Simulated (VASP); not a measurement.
# HoO3 (P-3m1) in VASP: further runs, part 2 of 3

VASP 6.6.1. Earlier steps stand in the parts before.

## 3. Single point, PBE

This run uses another cell than the first one, of 13.62 Å³/atom.

INCAR

```
SYSTEM = HoO3
PREC     = Accurate       ! precision mode
ENCUT    = 600            ! plane-wave cutoff, eV
EDIFF    = 1E-6           ! SCF threshold, eV
ISMEAR   = 0              ! smearing method
SIGMA    = 0.1            ! smearing width, eV
LREAL    = .False.        ! projectors in reciprocal space
LASPH    = .True.         ! aspherical terms in the spheres
NELM     = 200            ! most SCF steps
ALGO     = Normal         ! electronic algorithm
ISIF     = 2              ! what is computed and relaxed
LWAVE    = .False.        ! write WAVECAR
LCHARG   = .False.        ! write CHGCAR
GGA      = PE             ! functional
NBANDS   = 22             ! bands
GGA_COMPAT= .False.      
LMAXMIX  = 6              ! l up to which the mixer works
```

KPOINTS

```
regular mesh
0
Gamma
  6 6 4
  0 0 0
```

POSCAR

```
HoO3
1.0
    3.7398425241      0.0000000000      0.0000000000
   -1.8699212620      3.2387986320      0.0000000000
    0.0000000000      0.0000000000      4.4985867262
Ho O
1 3
Direct
    0.0000000000      0.0000000000      0.5000000000
    0.3333333333      0.6666666667      0.6825041984
    0.6666666667      0.3333333333      0.3174958016
    0.0000000000      0.0000000000      0.0000000000
```

Potentials or basis: VASP PAW PBE potentials, release 64 (Ho_3, O), 4f in core.

The run is started by

```bash
> cat potpaw_PBE.64/Ho_3/POTCAR potpaw_PBE.64/O/POTCAR > POTCAR
> mpirun -np 1 vasp_std > vasp.out
```

OUTCAR:

```text
SYSTEM = HoO3
   PREC = Accurate
   ENCUT = 600
   EDIFF = 1E-6
   ISMEAR = 0
   LREAL = .False.
   LASPH = .True.
   NELM = 200
   ISIF = 2
   GGA = PE

 ion  position               nearest neighbor table
   1  0.000  0.000  0.500-   4 2.25   4 2.25   2 2.31   3 2.31   2 2.31   3 2.31   3 2.31   2 2.31

   2  0.333  0.667  0.683-   1 2.31   1 2.31   1 2.31
   3  0.667  0.333  0.317-   1 2.31   1 2.31   1 2.31
   4  0.000  0.000  0.000-   1 2.25   1 2.25

  LATTYP: Found a hexagonal cell.
 ALAT       =     3.7398425241
[... 797 lines left out ...]
  --------------------------------------------------------------------------------------
  -------------------------------------------------------------------------------------
  Total        0.1975278      0.1975278      0.4465752      0.0000000      0.0000000      0.0000000
  in kB        5.8079845      5.8079845     13.1308178      0.0000000      0.0000000      0.0000000
  external PRESSURE =       8.2489290 kB  Pullay stress =       0.0000000 kB

 VOLUME and BASIS-vectors are now :
 -----------------------------------------------------------------------------
  energy-cutoff  :      600.00
  volume of cell :       54.49
      direct lattice vectors                 reciprocal lattice vectors
     3.739842524  0.000000000  0.000000000     0.267390938  0.154378230  0.000000000
    -1.869921262  3.238798632  0.000000000     0.000000000  0.308756460  0.000000000
     0.000000000  0.000000000  4.498586726     0.000000000  0.000000000  0.222292035

 POSITION                                       TOTAL-FORCE (eV/Angst)
 -----------------------------------------------------------------------------------
      0.00000      0.00000      2.24929        -0.000000      0.000000      0.000000
     -0.00000      2.15920      3.07030         0.000000      0.000000      0.053839
      1.86992      1.07960      1.42828        -0.000000      0.000000     -0.053839
      0.00000      0.00000      0.00000        -0.000000      0.000000      0.000000
 -----------------------------------------------------------------------------------
    total drift:                                0.000000     -0.000000      0.000000

  FREE ENERGIE OF THE ION-ELECTRON SYSTEM (eV)
  ---------------------------------------------------
  free  energy   TOTEN  =       -24.5815649648 eV

  energy  without entropy=      -24.5496588531  energy(sigma->0) =      -24.56561191
```

OSZICAR:

```text
N       E                     dE             d eps       ncg     rms          rms(c)
DAV:   1     0.210932261108E+03    0.21093E+03   -0.13510E+04  1208   0.133E+03
DAV:   2    -0.986933633593E+01   -0.22080E+03   -0.21091E+03  1762   0.383E+02
DAV:   3    -0.258579418648E+02   -0.15989E+02   -0.15641E+02  1610   0.977E+01
DAV:   4    -0.260384659032E+02   -0.18052E+00   -0.17921E+00  1354   0.926E+00
DAV:   5    -0.260431532995E+02   -0.46874E-02   -0.46865E-02  1462   0.163E+00    0.339E+01
DAV:   6    -0.288587642798E+02   -0.28156E+01   -0.68623E+01  1670   0.293E+01    0.260E+01
DAV:   7    -0.247270263405E+02    0.41317E+01   -0.16663E+01  1628   0.195E+01    0.198E+01
DAV:   8    -0.245956795025E+02    0.13135E+00   -0.25406E+00  1328   0.557E+00    0.297E+00
DAV:   9    -0.246016634157E+02   -0.59839E-02   -0.51449E-01  1546   0.249E+00    0.178E+00
DAV:  10    -0.246000052760E+02    0.16581E-02   -0.54398E-01  1700   0.229E+00    0.158E+00
DAV:  11    -0.245824597061E+02    0.17546E-01   -0.21394E-01  1696   0.140E+00    0.467E-01
DAV:  12    -0.245816516470E+02    0.80806E-03   -0.22037E-02  1374   0.521E-01    0.161E-01
DAV:  13    -0.245816126335E+02    0.39013E-04   -0.76346E-04  1260   0.163E-01    0.999E-02
DAV:  14    -0.245815614921E+02    0.51141E-04   -0.77527E-04  1590   0.965E-02    0.257E-02
DAV:  15    -0.245815640605E+02   -0.25684E-05   -0.63821E-05  1248   0.364E-02    0.395E-03
DAV:  16    -0.245815649648E+02   -0.90426E-06   -0.87385E-06  1026   0.116E-02
   1 F= -.24581565E+02 E0= -.24565612E+02  d E =-.319061E-01
```

Run time: 27 s. Hardware: 1 thread of Intel Xeon 6975P-C (Granite Rapids), shared host; peak memory 0.2 GiB.

What came out:

```
Free energy            : -24.5816 eV
Pressure               : 0.8 GPa
Largest force          : 0.054 eV/Å
Band gap on the k mesh : zero (an odd number of electrons rules out a gap without spin polarisation)
```

Forces on the atoms (eV/Å):
```
Ho   0.000  0.000  0.000
O    0.000  0.000  0.054
O    0.000  0.000 -0.054
O    0.000  0.000  0.000
```

Stress tensor (GPa, compression positive):
```
0.58 0.00 0.00
0.00 0.58 0.00
0.00 0.00 1.31
```

Levels at points of the mesh, in eV from the Fermi level:
```csv
k point,band 11,band 12,band 13,band 14,band 15,band 16
"(0.00, 0.00, 0.00)",-1.24,-1.24,0.11,0.11,0.16,7.02
"(0.50, 0.00, 0.00)",-1.56,-0.68,-0.35,-0.10,0.63,6.50
"(0.00, 0.00, 0.50)",-0.95,-0.83,-0.83,-0.45,-0.45,7.86
"(0.50, 0.00, 0.50)",-1.20,-0.85,-0.23,0.07,0.14,7.38
```

Caveat: spin-orbit coupling is left out, which moves the levels of the heavy elements; the 4f electrons are frozen in the core, so they carry no moment and show no levels; an odd number of electrons without spin polarisation forces a metal; a magnetic or distorted state may lie lower; the run has no spin polarisation.

## 4. Relaxation of cell and atoms, PBE

INCAR

```
PREC = Accurate ; ENCUT = 600
EDIFF = 1E-7 ; ISMEAR = 0
SIGMA = 0.1 ; LREAL = F
LASPH = T ; NELM = 200
ALGO = Normal ; ISIF = 3
LWAVE = F ; LCHARG = F
GGA = PE ; IBRION = 2
NSW = 90 ; EDIFFG = -0.04
GGA_COMPAT = F ; NELMIN = 4
LMAXMIX = 6
```

KPOINTS

```
Automatic mesh
0
Gamma
  6 6 4
```

POSCAR

```
HoO3
1.0
    3.6712506800      0.0000000000      0.0000000000
   -1.8356253400      3.1793963500      0.0000000000
    0.0000000000      0.0000000000      4.0477200200
Ho O
1 3
Direct
    0.0000000000      0.0000000000      0.5000000000
    0.3333333300      0.6666666700      0.6099893500
    0.6666666700      0.3333333300      0.3900106500
    0.0000000000      0.0000000000      0.0000000000
```

Potentials or basis: VASP PAW PBE potentials, release 64 (Ho_3, O), 4f in core.

The run is started by

```bash
> cat potpaw_PBE.64/Ho_3/POTCAR potpaw_PBE.64/O/POTCAR > POTCAR
> mpirun -np 1 vasp_std > vasp.out
```

OUTCAR:

```text
PREC = Accurate
   ENCUT = 600
   EDIFF = 1E-7
   ISMEAR = 0
   LREAL = F
   LASPH = T
   NELM = 200
   ISIF = 3
   GGA = PE
   IBRION = 2
   NSW = 90
   EDIFFG = -0.04
   NELMIN = 4

 ion  position               nearest neighbor table
   1  0.000  0.000  0.500-   4 2.02   4 2.02   2 2.17   3 2.17   2 2.17   3 2.17   3 2.17   2 2.17

   2  0.333  0.667  0.610-   1 2.17   1 2.17   1 2.17
   3  0.667  0.333  0.390-   1 2.17   1 2.17   1 2.17
   4  0.000  0.000  0.000-   1 2.02   1 2.02

  LATTYP: Found a hexagonal cell.
 ALAT       =     3.6712506800
 C/A-ratio  =     1.1025452558

  Lattice vectors:

 A1 = (   3.6712506800,   0.0000000000,   0.0000000000)
 A2 = (  -1.8356253400,   3.1793963500,   0.0000000000)
 A3 = (   0.0000000000,   0.0000000000,   4.0477200200)

Analysis of symmetry for initial positions (statically):
[... 179 lines left out ...]

 E-fermi :   0.7083     XC(G=0): -10.7863

 val. band max:        0.6957648164   @ k =   0.3333   0.3333   0.0000
 cond. band min:       0.7086830740   @ k =   0.3333   0.0000   0.5000
 fundamental gap:      0.0129182576
 Fermi energy:         0.7083348080
[... 1550 lines left out ...]
      4     -15.3788      2.00000
      5     -15.3788      2.00000
      6     -15.2791      2.00000
[... 9 lines left out ...]
     16       7.6135      0.00000
     17       7.6135      0.00000

[... ionic steps 4 to 10 ...]

--------------------------------------- Ionic step       11  -------------------------------------------

 number of electron      27.0000009 magnetization

------------------------ aborting loop because EDIFF is reached ----------------------------------------
[... 71 lines left out ...]
--------------------------------------- Ionic step       13  -------------------------------------------

 number of electron      27.0000010 magnetization

 Free energy of the ion-electron system (eV)
  ---------------------------------------------------
  ext. energy  EPLUGINS =         0.00000000
  ---------------------------------------------------
  free energy    TOTEN  =       -24.57112541 eV

  energy without entropy =      -24.53881754  energy(sigma->0) =      -24.55497148

 E-fermi :  -0.1366     XC(G=0): -10.1350

 val. band max:       -0.1493327320   @ k =   0.1667   0.1667   0.2500
 cond. band min:      -0.1283819414   @ k =   0.3333   0.3333   0.5000
 fundamental gap:      0.0209507906
 Fermi energy:        -0.1366176064
[... 509 lines left out ...]
  FREE ENERGIE OF THE ION-ELECTRON SYSTEM (eV)
  ---------------------------------------------------
  free  energy   TOTEN  =       -24.5711254138 eV

  energy  without entropy=      -24.5388175432  energy(sigma->0) =      -24.55497148

 reached required accuracy - stopping structural energy minimisation
```

CONTCAR:

```text
HoO3
   1.00000000000000
     3.7452768862682193    0.0000000000000000    0.0000000000000000
    -1.8726384431341097    3.2435049251120476    0.0000000000000001
     0.0000000000000000    0.0000000000000001    4.5198147363313659
  Ho              O
     1     3
Direct
     0.0000000000000000    0.0000000000000000    0.5000000000000000
     0.3333333300000021    0.6666666699999979    0.6815561887084909
     0.6666666699999979    0.3333333300000021    0.3184438112915093
     0.0000000000000000    0.0000000000000000    0.0000000000000000

  0.00000000E+00  0.00000000E+00  0.00000000E+00
  0.00000000E+00  0.00000000E+00  0.00000000E+00
  0.00000000E+00  0.00000000E+00  0.00000000E+00
  0.00000000E+00  0.00000000E+00  0.00000000E+00
```

Wall time 2.7 min (1 thread of Intel Xeon 6975P-C (Granite Rapids), shared host); peak memory 0.2 GiB.

Results:

| Quantity | Value |
| --- | --- |
| Free energy | -24.5711 eV |
| Relaxed volume | 13.73 Å³/atom |
| Relaxed cell | a = 3.745 Å, b = 3.745 Å, c = 4.520 Å, α = 90.00°, β = 90.00°, γ = 120.00° |
| Space group after relaxing (to 0.1 Å) | P-3m1 (No. 164) |
| Energy gained by relaxing | 372.8 meV/atom |
| Ionic steps | 13 |
| Pressure after relaxing | 0.1 GPa |
| Largest force after relaxing | 0.039 eV/Å |
| Band gap on the k mesh | zero (an odd number of electrons rules out a gap without spin polarisation) |

Forces in eV/Å, atoms in the order of the input:
```
Ho   0.000  0.000  0.000
O    0.000  0.000  0.039
O    0.000  0.000 -0.039
O    0.000  0.000  0.000
```

Step by step:
| step | energy change (eV) | largest force (eV/Å) | pressure (GPa) | volume (Å³) |
| --- | --- | --- | --- | --- |
| 1 | 0.0000 | 1.1321 | 35.97 | 47.25 |
| 2 | -0.9311 | 0.0766 | -10.76 | 67.80 |
| 3 | -1.2282 | 0.3737 | -0.29 | 59.78 |
| 4 | -1.2805 | 0.4707 | -1.18 | 59.96 |
| 5 | -1.2934 | 0.5311 | -1.75 | 60.07 |
| 6 | -1.3399 | 0.5926 | -0.32 | 58.68 |
| 7 | -1.4129 | 0.6760 | 4.47 | 54.60 |
| 8 | -1.4357 | 0.5729 | 3.83 | 54.52 |
| 9 | -1.4791 | 0.2309 | 1.90 | 54.29 |
| 10 | -1.4395 | 0.5052 | -1.88 | 53.82 |
| 11 | -1.4855 | 0.0352 | 0.86 | 54.16 |
| 12 | -1.4880 | 0.0362 | 0.66 | 54.35 |
| 13 | -1.4912 | 0.0395 | 0.11 | 54.91 |

Final structure:
```
Ho O
1.0
     3.74528    0.00000    0.00000
    -1.87264    3.24350    0.00000
     0.00000    0.00000    4.51981
Ho O
1 3
Direct
  0.00000 0.00000 0.50000
  0.33333 0.66667 0.68156
  0.66667 0.33333 0.31844
  0.00000 0.00000 0.00000
```

Levels at points of the mesh, in eV from the Fermi level:
| k point | band 9 | band 10 | band 11 | band 12 | band 13 | band 14 | band 15 | band 16 | band 17 |
| --- | --- | --- | --- | --- | --- | --- | --- | --- | --- |
| (0.00, 0.00, 0.00) | -1.88 | -1.32 | -1.21 | -1.21 | 0.11 | 0.11 | 0.16 | 7.00 | 7.00 |
| (0.50, 0.00, 0.00) | -1.97 | -1.61 | -1.55 | -0.67 | -0.35 | -0.10 | 0.62 | 6.49 | 7.98 |
| (0.00, 0.00, 0.50) | -3.08 | -1.10 | -0.94 | -0.81 | -0.81 | -0.44 | -0.44 | 7.82 | 7.82 |
| (0.50, 0.00, 0.50) | -2.55 | -1.59 | -1.20 | -0.84 | -0.23 | 0.07 | 0.14 | 7.35 | 8.46 |

Caveat: the k points lie up to 0.35 Å⁻¹ apart in the final cell, too coarse for converged energies and pressures of a metal; the volume moved by over 15 % at a fixed basis, so the end points are rough; spin-orbit coupling is left out, which moves the levels of the heavy elements; the 4f electrons are frozen in the core, so they carry no moment and show no levels; an odd number of electrons without spin polarisation forces a metal; a magnetic or distorted state may lie lower; the run has no spin polarisation. With open d or f shells a metallic result of PBE can be an artefact of self-interaction; +U or a hybrid may open a gap.

[end of part 2 of 3]

The gap in the log of VASP goes by the Fermi energy; the results here count the filled bands.